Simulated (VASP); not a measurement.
# Mg15HO16 (a cell with a defect) in VASP: notebook

Aim: see how the results for Mg15HO16 (a cell with a defect) move with the level of theory and the settings. Levels: PBE, r2SCAN, LDA. Tasks: single point.

All numbers are computed with VASP 6.6.1; they aren't measurements. Logs are shortened: lines on timing, memory, paths and dates and some standing lists are left out, and cuts for length are marked.

### Step 1. The cell of the first run

The cell holds a defect, 32 atoms: a = 7.369 Å, b = 7.369 Å, c = 7.369 Å, α = 109.47°, β = 109.47°, γ = 109.47°.

### Step 2. Single point, PBE

INCAR

```
SYSTEM = Mg15HO16
ALGO = Normal
EDIFF = 1E-6
ENCUT = 520
GGA = PE
GGA_COMPAT = .False.
ISIF = 2
ISMEAR = -1
LASPH = .True.
LCHARG = .False.
LREAL = Auto
LWAVE = .False.
NBANDS = 86
NELECT = 126.0
NELM = 120
PREC = Accurate
SIGMA = 0.01
```

KPOINTS

```
Automatic mesh
0
Gamma
  1 1 1
  0.25 0.25 0.25
```

POSCAR

```
Mg15HO16
1.0
   -4.2543812300      4.2543812300      4.2543812300
    4.2543812300     -4.2543812300      4.2543812300
    4.2543812300      4.2543812300     -4.2543812300
Mg O H
15 16 1
Direct
    0.0010597617     -0.0045209864     -0.0057457816
    0.0045001266      0.2547854146      0.7613036599
    0.0011274037      0.5071927300      0.5058667057
    0.0045244995      0.7435860326      0.2501262643
    0.2491582621     -0.0005337319      0.7501389745
    0.2568905185      0.2514305746      0.5058961143
    0.2522822697      0.7450160182      0.0075807358
    0.4947271889     -0.0124847884      0.4926055173
    0.4932952908      0.2548134938      0.2501337831
    0.4947945995      0.5025985729      0.0076056597
    0.4932563796      0.7435473348      0.7388259238
    0.7496214970     -0.0001548718      0.2500826131
    0.7453070253      0.2513672752     -0.0057126731
    0.7491819066      0.4994663443      0.7501117034
    0.7372363092      0.7450519983      0.4925863945
    0.0003670122      0.0029096275      0.4978607901
    0.0094410696      0.2597342042      0.2501667891
   -0.0126176858      0.4980095362     -0.0102434876
   -0.0007600824      0.7495014658      0.7501195590
    0.2489114743     -0.0006579144      0.2501044048
    0.2477742539      0.2376792917     -0.0101983279
    0.2488652321      0.4992010993      0.7499518495
    0.2477674230      0.7584600959      0.5105270251
    0.5048074374      0.0029263954      0.0023505626
    0.4992085684      0.2494904513      0.7501414865
    0.5081354567      0.4980589833      0.5104911330
    0.5115395698      0.7618400203      0.2501227149
    0.7490459867     -0.0006889385      0.7502091662
    0.7525855278      0.2506350930      0.4978543446
    0.7490850942      0.4992676012      0.2501301974
    0.7525959583      0.7550976196      0.0022979392
    0.1255080257      0.3755815861      0.2498771979
```

Potentials or basis: VASP PAW PBE potentials, release 64 (Mg, O, H).

Run with:

```bash
$ cat potpaw_PBE.64/Mg/POTCAR potpaw_PBE.64/O/POTCAR potpaw_PBE.64/H/POTCAR > POTCAR
$ mpirun -np 1 vasp_std > vasp.out
```

OUTCAR:

```text
SYSTEM = Mg15HO16
   EDIFF = 1E-6
   ENCUT = 520
   GGA = PE
   ISIF = 2
   ISMEAR = -1
   LASPH = .True.
   LREAL = Auto
   NELECT = 126.0
   NELM = 120
   PREC = Accurate

 ion  position               nearest neighbor table
   1  0.001  0.995  0.994-  19 2.08  21 2.10  31 2.12  20 2.13  28 2.13  17 2.18   5 2.96   9 2.96
                             2 2.96  14 2.98  15 3.02   7 3.02  12 3.05   4 3.06  11 3.06  13 3.08
   2  0.005  0.255  0.761-  18 2.08  21 2.08  28 2.13  22 2.13  16 2.18  29 2.18   7 2.95  10 2.95
                            13 2.96   1 2.96   5 3.01  14 3.01   6 3.06   3 3.06  15 3.07   8 3.07
   3  0.001  0.507  0.506-  19 2.08  23 2.10  29 2.12  22 2.13  30 2.13  17 2.18   5 2.96  11 2.96
                             4 2.96  14 2.99   7 3.02  15 3.02  12 3.05   9 3.06   2 3.06   6 3.08
   4  0.005  0.744  0.250-  23 2.08  18 2.08  30 2.13  20 2.13  16 2.18  31 2.18   8 2.95   7 2.95
                             3 2.96  13 2.96   5 3.01  14 3.01   1 3.06   6 3.06  10 3.07  15 3.07
   5  0.249  0.999  0.750-  23 2.04  21 2.04  19 2.13  25 2.13  24 2.15  16 2.15   1 2.96   3 2.96
                            13 2.99   6 2.99   2 3.01   9 3.01   4 3.01  11 3.01   8 3.03  10 3.03
   6  0.257  0.251  0.506-  25 2.08  26 2.10  16 2.12  22 2.13  20 2.13  17 2.18  14 2.96  11 2.96
                             9 2.96   5 2.99  10 3.02   8 3.02  12 3.05   2 3.06   4 3.06   3 3.08
   7  0.252  0.745  0.008-  27 2.07  18 2.11  22 2.13  20 2.13  19 2.19  24 2.19  10 2.92   8 2.92
                             2 2.95   4 2.95  12 2.99   1 3.02   3 3.02  14 3.03  11 3.07   9 3.07
   8  0.495  0.988  0.493-  27 2.07  23 2.11  28 2.13  20 2.13  25 2.19  29 2.19  15 2.92   7 2.92
                            11 2.95   4 2.95  12 2.99  13 3.02   6 3.02   5 3.03   9 3.07   2 3.07
   9  0.493  0.255  0.250-  21 2.08  26 2.08  20 2.13  30 2.13  24 2.18  29 2.18  15 2.95  10 2.95
[... 14 lines left out ...]
  17  0.009  0.260  0.250-  32 0.99   3 2.18   6 2.18  13 2.18   1 2.18  12 2.21
  18  0.987  0.498  0.990-  14 2.04   2 2.08   4 2.08  13 2.10   7 2.11
  19  0.999  0.750  0.750-   1 2.08   3 2.08   5 2.13  14 2.13   7 2.19  15 2.19
  20  0.249  0.999  0.250-   1 2.13   6 2.13   9 2.13   4 2.13   8 2.13   7 2.13
  21  0.248  0.238  0.990-   5 2.04   9 2.08   2 2.08   1 2.10  10 2.11
  22  0.249  0.499  0.750-   3 2.13   6 2.13  11 2.13   7 2.13   2 2.13  10 2.13
  23  0.248  0.758  0.511-   5 2.04  11 2.08   4 2.08   3 2.10   8 2.11
  24  0.505  0.003  0.002-  12 2.11  13 2.12   5 2.15   9 2.18  11 2.18   7 2.19
  25  0.499  0.249  0.750-  13 2.08   6 2.08  14 2.13   5 2.13  10 2.19   8 2.19
  26  0.508  0.498  0.510-  14 2.04  11 2.08   9 2.08   6 2.10  15 2.11
  27  0.512  0.762  0.250-  12 2.03  15 2.07   7 2.07   8 2.07  10 2.07
  28  0.749  0.999  0.750-  13 2.13   1 2.13   2 2.13  15 2.13   8 2.13  11 2.13
  29  0.753  0.251  0.498-  12 2.11   3 2.12  14 2.15   9 2.18   2 2.18   8 2.19
  30  0.749  0.499  0.250-   3 2.13   4 2.13  13 2.13  15 2.13  10 2.13   9 2.13
  31  0.753  0.755  0.002-  12 2.11   1 2.12  14 2.15  11 2.18   4 2.18  10 2.19
  32  0.126  0.376  0.250-  17 0.99

  LATTYP: Found a body centered cubic cell.
 ALAT       =     8.5087624600

  Lattice vectors:

 A1 = (  -4.2543812300,   4.2543812300,   4.2543812300)
 A2 = (   4.2543812300,  -4.2543812300,   4.2543812300)
 A3 = (   4.2543812300,   4.2543812300,  -4.2543812300)

Analysis of symmetry for initial positions (statically):
=====================================================================
 Subroutine PRICEL returns:
 Original cell was already a primitive cell.

 Routine SETGRP: Setting up the symmetry group for a
 body centered cubic supercell.

 Subroutine GETGRP returns: Found  1 space group operations
 (whereof  1 operations were pure point group operations)
 out of a pool of 48 trial point group operations.

The static configuration has the point symmetry C_1 .

Analysis of symmetry for dynamics (positions and initial velocities):
=====================================================================
 Subroutine PRICEL returns:
 Original cell was already a primitive cell.

 Routine SETGRP: Setting up the symmetry group for a
 body centered cubic supercell.

 Subroutine GETGRP returns: Found  1 space group operations
 (whereof  1 operations were pure point group operations)
 out of a pool of 48 trial point group operations.

The dynamic configuration has the point symmetry C_1 .

 Subroutine INISYM returns: Found  1 space group operations
 (whereof  1 operations are pure point group operations),
 and found     1 'primitive' translations

----------------------------------------------------------------------------------------

                                     Primitive cell

  volume of cell :     308.0131

  direct lattice vectors                    reciprocal lattice vectors
    -4.254381230  4.254381230  4.254381230     0.000000000  0.117525904  0.117525904
     4.254381230 -4.254381230  4.254381230     0.117525904  0.000000000  0.117525904
     4.254381230  4.254381230 -4.254381230     0.117525904  0.117525904  0.000000000

  length of vectors
     7.368804445  7.368804445  7.368804445     0.166206727  0.166206727  0.166206727

  position of ions in fractional coordinates (direct lattice)
     0.001059762  0.995479014  0.994254218
     0.004500127  0.254785415  0.761303660
     0.001127404  0.507192730  0.505866706
     0.004524500  0.743586033  0.250126264
     0.249158262  0.999466268  0.750138974
     0.256890519  0.251430575  0.505896114
[... 24 lines left out ...]
     0.752595958  0.755097620  0.002297939
     0.125508026  0.375581586  0.249877198

  ion indices of the primitive-cell ions
   primitive index   ion index
                 1           1
                 2           2
                 3           3
                 4           4
                 5           5
                 6           6
[... 24 lines left out ...]
                31          31
                32          32

----------------------------------------------------------------------------------------

 KPOINTS: Automatic mesh

Automatic generation of k-mesh.
 Grid dimensions read from file:
 generate k-points for:    1    1    1

 Generating k-lattice:

  Cartesian coordinates                     Fractional coordinates (reciprocal lattice)
     0.000000000  0.117525904  0.117525904     1.000000000  0.000000000  0.000000000
     0.117525904  0.000000000  0.117525904     0.000000000  1.000000000  0.000000000
     0.117525904  0.117525904  0.000000000     0.000000000  0.000000000  1.000000000

  Length of vectors
     0.166206727  0.166206727  0.166206727

  Shift w.r.t. Gamma in fractional coordinates (k-lattice)
     0.250000000  0.250000000  0.250000000

 Subroutine IBZKPT returns following result:
 ===========================================

 Found      1 irreducible k-points:

 Following reciprocal coordinates:
            Coordinates               Weight
  0.250000  0.250000  0.250000      2.000000
   k-points           NKPTS =      1   k-points in BZ     NKDIM =      1   number of bands    NBANDS=     86
   number of dos      NEDOS =    301   number of ions     NIONS =     32
   total plane-waves  NPLWV = 175616
   dimension x,y,z NGX =    56 NGY =   56 NGZ =   56
   dimension x,y,z NGXF=   112 NGYF=  112 NGZF=  112
   ions per type =              15  16   1
   NGX,Y,Z   is equivalent  to a cutoff of  12.63, 12.63, 12.63 a.u.
   NGXF,Y,Z  is equivalent  to a cutoff of  25.27, 25.27, 25.27 a.u.
 SYSTEM =  Mg15HO16
   PREC   = accura    normal or accurate (medium, high low for compatibility)
   ISTART =      0    job   : 0-new  1-cont  2-samecut
   ICHARG =      2    charge: 1-file 2-atom 10-const
   ISPIN  =      1    spin polarized calculation?
   LNONCOLLINEAR =      F non collinear calculations
   LSORBIT =      F    spin-orbit coupling
   LASPH  =      T    aspherical Exc in radial PAW
   ENCUT  =  520.0 eV  38.22 Ry    6.18 a.u.  13.70 13.70 13.70*2*pi/ulx,y,z
   NELM   =    120;   NELMIN=  2; NELMDL= -5     # of ELM steps
   EDIFF  = 0.1E-05   stopping-criterion for ELM
   LREAL  =      T    real-space projection
   EDIFFG = 0.1E-04   stopping-criterion for IOM
   NSW    =      0    number of steps for IOM
   IBRION =     -1    ionic relax: 0-MD 1-quasi-New 2-CG
   NFREE  =      0    steps in history (QN), initial steepest desc. (CG)
   ISIF   =      2    stress and relaxation
   ISYM   =      2    0-nonsym 1-usesym 2-fastsym
   POTIM  = 0.5000    time-step for ionic-motion
   TEBEG  =    0.0;   TEEND  =   0.0 temperature during run
   PSTRESS=    0.0 pullay stress
   NELECT =     126.0000    total number of electrons
   NUPDOWN=      -1.0000    fix difference up-down
   EMIN   =  10.00;   EMAX   =-10.00  energy-range for DOS
   EFERMI =   0.00;   METHOD = LEGACY
   ISMEAR =    -1;   SIGMA  =   0.01  broadening in eV -4-tet -1-fermi 0-gaus
   EFERMI_NEDOS =   21; number of points for ismear=-14 and -15
   IALGO  =     38    algorithm
   IMIX   =      4    mixing-type and parameters
     AMIX     =   0.40;   BMIX     =  1.00
     AMIX_MAG =   1.60;   BMIX_MAG =  1.00
  volume/ion in A,a.u.               =       9.63        64.96
  Fermi-wavevector in a.u.,A,eV,Ry     =   1.215277  2.296541 20.094420  1.476898
  Thomas-Fermi vector in A             =   2.350669
   LORBIT       =      0    0 simple, 1 ext, 2 COOP (PROOUT), +10 PAW based schemes
   GGA     = PE    functional components
   LHFCALC =     F    Hartree Fock is set to
   AEXX    =    0.0000 exact exchange contribution
   IVDW    =     0    specifies the selected vdW correction
   LEPSILON=     F    determine dielectric tensor
   LRPA    =     F    only Hartree local field effects (RPA)
 non-spin polarized calculation
  energy-cutoff  :      520.00
  volume of cell :      308.01
 maximum number of plane-waves:      8280
 NGX is ok and might be reduce to    54

 number of electron     126.0000023 magnetization

 Free energy of the ion-electron system (eV)
  ---------------------------------------------------
  ext. energy  EPLUGINS =         0.00000000
  ---------------------------------------------------
  free energy    TOTEN  =      -188.98649906 eV

  energy without entropy =     -188.96281770  energy(sigma->0) =     -188.97465838

 E-fermi :   2.4027     XC(G=0): -10.7300

 val. band max:        2.3932132387   @ k =   0.2500   0.2500   0.2500
 cond. band min:       2.4122409433   @ k =   0.2500   0.2500   0.2500
 fundamental gap:      0.0190277046
 Fermi energy:         2.4027288700

 k-point     1 :       0.2500    0.2500    0.2500
  band No.  band energies     occupation
      1     -16.2314      2.00000
      2     -14.0062      2.00000
      3     -14.0058      2.00000
      4     -13.8985      2.00000
      5     -13.6709      2.00000
      6     -13.3082      2.00000
[... 67 lines left out ...]
     74      12.3234      0.00000
     75      12.3880      0.00000
 [bands above 75 left out]

------------------------ aborting loop because EDIFF is reached ----------------------------------------

  FORCE on cell =-STRESS in cart. coord.  units (eV):
  Direction    XX          YY          ZZ          XY          YZ          ZX
  --------------------------------------------------------------------------------------
  -------------------------------------------------------------------------------------
  Total       -6.3753865     -6.3805788     -8.7810993     -0.0051375      0.0007540      0.0010360
  in kB      -33.1625483    -33.1895570    -45.6762319     -0.0267234      0.0039220      0.0053889
  external PRESSURE =     -37.3427791 kB  Pullay stress =       0.0000000 kB

 VOLUME and BASIS-vectors are now :
 -----------------------------------------------------------------------------
  energy-cutoff  :      520.00
  volume of cell :      308.01
      direct lattice vectors                 reciprocal lattice vectors
    -4.254381230  4.254381230  4.254381230     0.000000000  0.117525904  0.117525904
     4.254381230 -4.254381230  4.254381230     0.117525904  0.000000000  0.117525904
     4.254381230  4.254381230 -4.254381230     0.117525904  0.117525904  0.000000000

 POSITION                                       TOTAL-FORCE (eV/Angst)
 -----------------------------------------------------------------------------------
      8.46058     -0.00070      0.00972        -0.011228     -0.000174     -0.001827
      4.30369      2.17407     -2.13578        -0.005101     -0.005409     -0.003453
      4.30514     -0.00085      0.01044         0.016537     -0.000755     -0.005052
      4.20838     -2.08012      2.11861         0.005581     -0.006018     -0.002296
      6.38347     -0.00072      2.12075        -0.000807     -0.000312      0.001099
      2.12905      2.17550      0.01032        -0.001153      0.016819     -0.005357
[... 24 lines left out ...]
      0.02042     -0.00087      6.40453         0.003503      0.000031     -0.004180
      2.12698     -0.00084      1.06875         0.002801     -0.000403      0.092698
 -----------------------------------------------------------------------------------
    total drift:                               -0.013406      0.006160      0.046350

  FREE ENERGIE OF THE ION-ELECTRON SYSTEM (eV)
  ---------------------------------------------------
  free  energy   TOTEN  =      -188.9864990640 eV

  energy  without entropy=     -188.9628176982  energy(sigma->0) =     -188.97465838
```

Wall time 4 min (1 thread of Intel Xeon 8481C, shared host); peak memory 0.42 GiB.

What came out:

```yaml
Free_energy: -188.9865 eV
Largest_force: 0.093 eV/Å
```

Forces in eV/Å, atoms in the order of the input:
```
Mg  -0.011  0.000 -0.002
Mg  -0.005 -0.005 -0.003
Mg   0.017 -0.001 -0.005
Mg   0.006 -0.006 -0.002
Mg  -0.001  0.000  0.001
Mg  -0.001  0.017 -0.005
Mg   0.004  0.001  0.002
Mg  -0.002 -0.001  0.005
Mg  -0.006  0.006 -0.002
Mg   0.001  0.001  0.000
Mg   0.008  0.006 -0.002
Mg   0.003 -0.002 -0.011
Mg   0.002 -0.015 -0.005
Mg  -0.002  0.001 -0.001
Mg   0.000 -0.001  0.003
O    0.000  0.000 -0.003
O   -0.003 -0.002 -0.076
O   -0.001  0.002 -0.002
O   -0.002 -0.001  0.005
O   -0.001  0.002  0.003
O    0.003 -0.004 -0.003
O   -0.001  0.005  0.007
O   -0.004  0.000 -0.003
O   -0.004  0.005 -0.002
O   -0.001 -0.003  0.008
O   -0.001 -0.003 -0.004
O   -0.001 -0.001  0.006
O    0.000  0.001  0.005
O   -0.001  0.000 -0.001
O   -0.002  0.000  0.003
O    0.004  0.000 -0.004
H    0.003  0.000  0.093
```

Levels at points of the mesh, in eV from the Fermi level:
```
           k point  band 61  band 62  band 63  band 64  band 65  band 66
(0.25, 0.25, 0.25)    -0.10    -0.10    -0.01     0.01     6.81     7.19
```

Caveat: the k points lie up to 1.04 Å⁻¹ apart, too coarse for converged energies, forces and pressures; the cell carries a net charge on a neutralising background, which shifts energy and pressure; the cell is charged against a uniform background, so pressure and absolute levels hang on convention.

[end of part 1 of 4]
